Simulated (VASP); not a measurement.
Input of a VASP 6.6.1 run:

Contents of INCAR:

```
ALGO = Normal
EDIFF = 1E-6
ENCUT = 500
GGA = RE
GGA_COMPAT = False
ISIF = 2
ISMEAR = -1
LASPH = True
LCHARG = False
LREAL = False
LWAVE = False
NBANDS = 18
NELM = 120
PREC = Accurate
SIGMA = 0.1
```

File KPOINTS:

```
k-points
0
Gamma
  13 13 12
```

File POSCAR:

```
Au
1.0
   -3.0663441924      3.4905860671      1.3900423641
    3.4905860671     -3.0663441924      1.3900423641
    2.0097370740      2.0097370740     -0.6130425937
Au
2
Direct
    0.0075288316      0.9924711684      0.0000000000
    0.7424711684      0.2575288316      0.5000000000
```

Potentials or basis: VASP PAW PBE potentials, release 64 (Au).

Launch:

```bash
$ cat potpaw_PBE.64/Au/POTCAR > POTCAR
$ mpirun -np 1 vasp_std > vasp.out
```

(1) What does it give for the pressure?

(2) What does it give for the band gap on the k mesh?

Answers

(1) -0.3 GPa.

(2) zero (bands 11 and 12 overlap by 5.40 eV).

Caveat: the PAW data sets were made with another functional, which shifts forces and pressure a little; spin-orbit coupling is left out, which moves the levels of the heavy elements.

Cost: the revPBE single point behind this (2 atoms in its input) took 6.5 min on one MPI rank of virtual AMD Turin. The host was shared with other jobs.
